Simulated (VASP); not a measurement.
# VB7N8 (F-43m) in VASP: single point with PBEsol+U

Aim: the single point of VB7N8 with PBEsol+U.

All numbers are computed with VASP 6.6.1; they aren't measurements. Logs are shortened: lines on timing, memory, paths and dates and some standing lists are left out, and cuts for length are marked.

## 1. The cell of the first run

It takes space group F-43m (No. 216, cubic). The conventional cell has a = 7.230 Å, b = 7.230 Å, c = 7.230 Å, α = 90.00°, β = 90.00°, γ = 90.00°. Within 2.3 Å of V (site symmetry -43m) lie 4 N at 1.75 Å. B (site symmetry 2mm) has 4 N at 1.50 to 1.58 Å within 2.0 Å. Within 2.1 Å of B (site symmetry -43m) lie 4 N at 1.56 Å. Within 2.0 Å of N (site symmetry 3m) lie 3 B at 1.50 Å and 1 V at 1.75 Å. Within 2.1 Å of N (site symmetry 3m) lie 4 B at 1.56 to 1.58 Å.

## 2. Single point, PBEsol+U, collinear spin, ferromagnetic start

The input, INCAR:

```
PREC = Accurate
ENCUT = 600
EDIFF = 1E-6
ISMEAR = 0
SIGMA = 0.05
LREAL = F
LASPH = T
NELM = 200
ALGO = Normal
ISIF = 2
LWAVE = F
LCHARG = F
ISPIN = 2
MAGMOM = 2 0 0 0 0 0 0 0 0 0 0 0 0 0 0 0
LORBIT = 11
LMAXMIX = 4
LDAU = T
LDAUTYPE = 2
LDAUL = 2 -1 -1
LDAUU = 3 0 0
LDAUJ = 0 0 0
LDAUPRINT = 1
GGA = PS
NBANDS = 55
GGA_COMPAT = F
```

The input, KPOINTS:

```
Automatic mesh
0
Gamma
  4 4 4
```

The input, POSCAR:

```
VB7N8
1.0
    0.0000000000      3.6150000000      3.6150000000
    3.6150000000      0.0000000000      3.6150000000
    3.6150000000      3.6150000000      0.0000000000
V B N
1 7 8
Direct
    0.0000000000      0.0000000000      0.0000000000
    0.0032330795      0.0032330795      0.4967669205
    0.0032330795      0.4967669205      0.0032330795
    0.0032330795      0.4967669205      0.4967669205
    0.4967669205      0.0032330795      0.0032330795
    0.4967669205      0.0032330795      0.4967669205
    0.4967669205      0.4967669205      0.0032330795
    0.5000000000      0.5000000000      0.5000000000
    0.1394575500      0.1394575500      0.1394575500
    0.1394575500      0.1394575500      0.5816273501
    0.1394575500      0.5816273501      0.1394575500
    0.1264641497      0.6245119501      0.6245119501
    0.5816273501      0.1394575500      0.1394575500
    0.6245119501      0.1264641497      0.6245119501
    0.6245119501      0.6245119501      0.1264641497
    0.6245119501      0.6245119501      0.6245119501
```

Potentials or basis: VASP PAW PBE potentials, release 64 (V_sv, B, N).

Command:

```sh
$ cat potpaw_PBE.64/V_sv/POTCAR potpaw_PBE.64/B/POTCAR potpaw_PBE.64/N/POTCAR > POTCAR
$ mpirun -np 1 vasp_std > vasp.out
```

OUTCAR:

```text
PREC = Accurate
   ENCUT = 600
   EDIFF = 1E-6
   ISMEAR = 0
   LREAL = F
   LASPH = T
   NELM = 200
   ISIF = 2
   ISPIN = 2
   LORBIT = 11
   GGA = PS

 ion  position               nearest neighbor table
   1  0.000  0.000  0.000-  10 1.75  11 1.75  13 1.75   9 1.75
   2  0.003  0.003  0.497-   9 1.50  10 1.50  12 1.58  14 1.58
   3  0.003  0.497  0.003-   9 1.50  11 1.50  12 1.58  15 1.58
   4  0.003  0.497  0.497-  10 1.50  11 1.50  12 1.58  16 1.58
   5  0.497  0.003  0.003-   9 1.50  13 1.50  14 1.58  15 1.58
   6  0.497  0.003  0.497-  10 1.50  13 1.50  14 1.58  16 1.58
[... 8 lines left out ...]
  15  0.625  0.625  0.126-   8 1.56   7 1.58   3 1.58   5 1.58
  16  0.625  0.625  0.625-   8 1.56   6 1.58   7 1.58   4 1.58

  LATTYP: Found a face centered cubic cell.
 ALAT       =     7.2300000000

  Lattice vectors:

 A1 = (   0.0000000000,   3.6150000000,   3.6150000000)
 A2 = (   3.6150000000,   0.0000000000,   3.6150000000)
 A3 = (   3.6150000000,   3.6150000000,   0.0000000000)

Analysis of symmetry for initial positions (statically):
=====================================================================
 Subroutine PRICEL returns:
 Original cell was already a primitive cell.

 Routine SETGRP: Setting up the symmetry group for a
 face centered cubic supercell.

 Subroutine GETGRP returns: Found 24 space group operations
 (whereof 24 operations were pure point group operations)
 out of a pool of 48 trial point group operations.

The static configuration has the point symmetry T_d .

Analysis of symmetry for dynamics (positions and initial velocities):
=====================================================================
 Subroutine PRICEL returns:
 Original cell was already a primitive cell.

 Routine SETGRP: Setting up the symmetry group for a
 face centered cubic supercell.

 Subroutine GETGRP returns: Found 24 space group operations
 (whereof 24 operations were pure point group operations)
 out of a pool of 48 trial point group operations.

The dynamic configuration has the point symmetry T_d .

Analysis of structural, dynamic, and magnetic symmetry:
=====================================================================
 Subroutine PRICEL returns:
 Original cell was already a primitive cell.

 Routine SETGRP: Setting up the symmetry group for a
 face centered cubic supercell.

 Subroutine GETGRP returns: Found 24 space group operations
 (whereof 24 operations were pure point group operations)
 out of a pool of 48 trial point group operations.

The overall configuration has the point symmetry T_d .

 Subroutine INISYM returns: Found 24 space group operations
 (whereof 24 operations are pure point group operations),
 and found     1 'primitive' translations

----------------------------------------------------------------------------------------

                                     Primitive cell

  volume of cell :      94.4833

  direct lattice vectors                    reciprocal lattice vectors
     0.000000000  3.615000000  3.615000000    -0.138312586  0.138312586  0.138312586
     3.615000000  0.000000000  3.615000000     0.138312586 -0.138312586  0.138312586
     3.615000000  3.615000000  0.000000000     0.138312586  0.138312586 -0.138312586

  length of vectors
     5.112382028  5.112382028  5.112382028     0.239564427  0.239564427  0.239564427

  position of ions in fractional coordinates (direct lattice)
     0.000000000  0.000000000  0.000000000
     0.003233079  0.003233079  0.496766921
     0.003233079  0.496766921  0.003233079
     0.003233079  0.496766921  0.496766921
     0.496766921  0.003233079  0.003233079
     0.496766921  0.003233079  0.496766921
[... 8 lines left out ...]
     0.624511950  0.624511950  0.126464150
     0.624511950  0.624511950  0.624511950
[... 102 lines left out ...]
   J (eV)           for each species LDAUJ =   0.0  0.0  0.0
   GGA     = PS    functional components
   LHFCALC =     F    Hartree Fock is set to
   AEXX    =    0.0000 exact exchange contribution
   IVDW    =     0    specifies the selected vdW correction
   LEPSILON=     F    determine dielectric tensor
   LRPA    =     F    only Hartree local field effects (RPA)
 spin polarized calculation
 Gauss-broadening in eV      SIGMA  =   0.05
  energy-cutoff  :      600.00
  volume of cell :       94.48
 maximum number of plane-waves:      3178
 NGX is ok and might be reduce to    42

atom =   1  type =  1  l = 2

 onsite density matrix

spin component  1

  0.3644  0.0000 -0.0000  0.0000 -0.0000
  0.0000  0.3644  0.0000  0.0000  0.0000
 -0.0000  0.0000  0.8924  0.0000  0.0000
  0.0000  0.0000  0.0000  0.3644 -0.0000
 -0.0000  0.0000  0.0000 -0.0000  0.8924

spin component  2

  0.3137 -0.0000 -0.0000  0.0000 -0.0000
 -0.0000  0.3137 -0.0000  0.0000  0.0000
 -0.0000 -0.0000  0.0691  0.0000  0.0000
  0.0000  0.0000  0.0000  0.3137  0.0000
 -0.0000  0.0000  0.0000  0.0000  0.0691

 occupancies and eigenvectors

  o =  0.0691  v =  0.0000  0.0000  0.0000  0.0000  0.0000  0.0000 -0.0000  0.9913 -0.0000 -0.1316      0.0000  0.0000  0.0000  0.0000  0.0000  0.0000  0.0000  0.0000  0.0000  0.0000
  o =  0.0691  v =  0.0000  0.0000  0.0000  0.0000  0.0000  0.0000  0.0000 -0.1316 -0.0000 -0.9913      0.0000  0.0000  0.0000  0.0000  0.0000  0.0000  0.0000  0.0000  0.0000  0.0000
  o =  0.3137  v =  0.0000  0.0000  0.0000  0.0000  0.0000  1.0000  0.0000  0.0000  0.0000  0.0000      0.0000  0.0000  0.0000  0.0000  0.0000  0.0000  0.0000  0.0000  0.0000  0.0000
  o =  0.3137  v =  0.0000  0.0000  0.0000  0.0000  0.0000  0.0000 -0.6278 -0.0000 -0.7783  0.0000      0.0000  0.0000  0.0000  0.0000  0.0000  0.0000  0.0000  0.0000  0.0000  0.0000
  o =  0.3137  v =  0.0000  0.0000  0.0000  0.0000  0.0000  0.0000  0.7783  0.0000 -0.6278 -0.0000      0.0000  0.0000  0.0000  0.0000  0.0000  0.0000  0.0000  0.0000  0.0000  0.0000
  o =  0.3644  v =  1.0000  0.0000  0.0000  0.0000  0.0000  0.0000  0.0000  0.0000  0.0000  0.0000      0.0000  0.0000  0.0000  0.0000  0.0000  0.0000  0.0000  0.0000  0.0000  0.0000
  o =  0.3644  v =  0.0000 -0.9118  0.0000 -0.4105 -0.0000  0.0000  0.0000  0.0000  0.0000  0.0000      0.0000  0.0000  0.0000  0.0000  0.0000  0.0000  0.0000  0.0000  0.0000  0.0000
  o =  0.3644  v =  0.0000 -0.4105 -0.0000  0.9118 -0.0000  0.0000  0.0000  0.0000  0.0000  0.0000      0.0000  0.0000  0.0000  0.0000  0.0000  0.0000  0.0000  0.0000  0.0000  0.0000
  o =  0.8924  v =  0.0000 -0.0000 -0.9979  0.0000  0.0650  0.0000  0.0000  0.0000  0.0000  0.0000      0.0000  0.0000  0.0000  0.0000  0.0000  0.0000  0.0000  0.0000  0.0000  0.0000
  o =  0.8924  v =  0.0000 -0.0000  0.0650  0.0000  0.9979  0.0000  0.0000  0.0000  0.0000  0.0000      0.0000  0.0000  0.0000  0.0000  0.0000  0.0000  0.0000  0.0000  0.0000  0.0000

 number of electron      73.9999999 magnetization       1.9997963

 Free energy of the ion-electron system (eV)
  ---------------------------------------------------
  ext. energy  EPLUGINS =         0.00000000
  ---------------------------------------------------
  free energy    TOTEN  =      -138.49498325 eV

  energy without entropy =     -138.49498325  energy(sigma->0) =     -138.49498325

 E-fermi :  11.6253     XC(G=0): -13.3761

 val. band max:       11.4074346860   @ k =   0.5000   0.5000   0.0000
 cond. band min:      12.0542756466   @ k =   0.0000   0.0000   0.0000
 fundamental gap:      0.6468409606
 Fermi energy:        11.6252923954

 spin component 1

 k-point     1 :       0.0000    0.0000    0.0000
  band No.  band energies     occupation
      1     -52.7851      1.00000
      2     -27.1486      1.00000
      3     -27.1485      1.00000
      4     -27.1485      1.00000
      5     -11.9330      1.00000
      6      -7.9784      1.00000
[... 405 lines left out ...]
     48      18.9160      0.00000
     49      18.9281      0.00000
 Fermi energy:        11.6252923954

 spin component 2

 k-point     1 :       0.0000    0.0000    0.0000
  band No.  band energies     occupation
      1     -51.0853      1.00000
      2     -25.5001      1.00000
      3     -25.5000      1.00000
      4     -25.5000      1.00000
      5     -11.8974      1.00000
      6      -7.9645      1.00000
[... 405 lines left out ...]
     48      19.0576      0.00000
     49      19.0719      0.00000
 [bands above 49 left out]

------------------------ aborting loop because EDIFF is reached ----------------------------------------

  FORCE on cell =-STRESS in cart. coord.  units (eV):
  Direction    XX          YY          ZZ          XY          YZ          ZX
  --------------------------------------------------------------------------------------
  -------------------------------------------------------------------------------------
  Total       29.0582285     29.0582285     29.0582285      0.0000000      0.0000000     -0.0000000
  in kB      492.7479382    492.7479382    492.7479382      0.0000000      0.0000000     -0.0000000
  external PRESSURE =     492.7479382 kB  Pullay stress =       0.0000000 kB

 VOLUME and BASIS-vectors are now :
 -----------------------------------------------------------------------------
  energy-cutoff  :      600.00
  volume of cell :       94.48
      direct lattice vectors                 reciprocal lattice vectors
     0.000000000  3.615000000  3.615000000    -0.138312586  0.138312586  0.138312586
     3.615000000  0.000000000  3.615000000     0.138312586 -0.138312586  0.138312586
     3.615000000  3.615000000  0.000000000     0.138312586  0.138312586 -0.138312586

 POSITION                                       TOTAL-FORCE (eV/Angst)
 -----------------------------------------------------------------------------------
      0.00000      0.00000      0.00000         0.000000      0.000000      0.000000
      1.80750      1.80750      0.02338         0.000000      0.000000     -0.058057
      1.80750      0.02338      1.80750         0.000000     -0.058057      0.000000
      3.59162      1.80750      1.80750         0.058057      0.000000      0.000000
      0.02338      1.80750      1.80750        -0.058057      0.000000      0.000000
      1.80750      3.59162      1.80750         0.000000      0.058057      0.000000
[... 8 lines left out ...]
      2.71478      2.71478      4.51522         0.000369      0.000369     -0.000369
      4.51522      4.51522      4.51522        -0.000369     -0.000369     -0.000369
 -----------------------------------------------------------------------------------
    total drift:                               -0.000003     -0.000003     -0.000002

  FREE ENERGIE OF THE ION-ELECTRON SYSTEM (eV)
  ---------------------------------------------------
  free  energy   TOTEN  =      -138.4949832476 eV

  energy  without entropy=     -138.4949832476  energy(sigma->0) =     -138.49498325

 total charge

# of ion       s       p       d       tot
------------------------------------------
    1        2.458   6.438   3.897  12.793
    2        0.691   1.432   0.000   2.123
    3        0.691   1.432   0.000   2.123
    4        0.691   1.432   0.000   2.123
    5        0.691   1.432   0.000   2.123
    6        0.691   1.432   0.000   2.123
[... 8 lines left out ...]
   15        1.206   2.724   0.000   3.930
   16        1.206   2.724   0.000   3.930
--------------------------------------------------
tot         17.050  38.692   3.897  59.639

 magnetization (x)

# of ion       s       p       d       tot
------------------------------------------
    1        0.018   0.008   1.790   1.816
    2        0.007   0.014   0.000   0.021
    3        0.007   0.014   0.000   0.021
    4        0.007   0.014   0.000   0.021
    5        0.007   0.014   0.000   0.021
    6        0.007   0.014   0.000   0.021
[... 8 lines left out ...]
   15       -0.000  -0.001   0.000  -0.002
   16       -0.000  -0.001   0.000  -0.002
--------------------------------------------------
tot          0.050   0.028   1.790   1.868
```

Wall time 2.6 min (1 thread of Intel Xeon 8481C, shared host); peak memory 0.36 GiB.

What came out:

```yaml
Free_energy: -138.4950 eV
Pressure: 49.3 GPa
Largest_force: 0.204 eV/Å
Band_gap_on_the_k_mesh: 0.65 eV (least direct gap 1.55 eV)
Net_moment: 2.00 μB per cell
Site_moments: V +1.82; B +0.02, +0.00 (each value once); N -0.02, -0.00 (each value once) μB
Valence_electrons_inside_the_program's_atomic_spheres: V 12.79; B 2.12, 2.06 (each value once); N 4.08, 3.93 (each value once)
```

Forces on the atoms (eV/Å):
```
V    0.000  0.000  0.000
B    0.000  0.000 -0.058
B    0.000 -0.058  0.000
B    0.058  0.000  0.000
B   -0.058  0.000  0.000
B    0.000  0.058  0.000
B    0.000  0.000  0.058
B    0.000  0.000  0.000
N    0.118  0.118  0.118
N   -0.118 -0.118  0.118
N   -0.118  0.118 -0.118
N    0.000  0.000  0.000
N    0.118 -0.118 -0.118
N    0.000  0.000  0.000
N    0.000  0.000  0.000
N    0.000  0.000  0.000
```

Eigenvalues of the final occupation matrices:
| site | spin | trace | eigenvalues |
| --- | --- | --- | --- |
| site 1 d | 1 | 2.88 | 0.36 0.36 0.36 0.89 0.89 |
| site 1 d | 2 | 1.08 | 0.07 0.07 0.31 0.31 0.31 |

Caveat: the cell stands under pressure; the PAW data sets were made with another functional, which shifts forces and pressure a little.
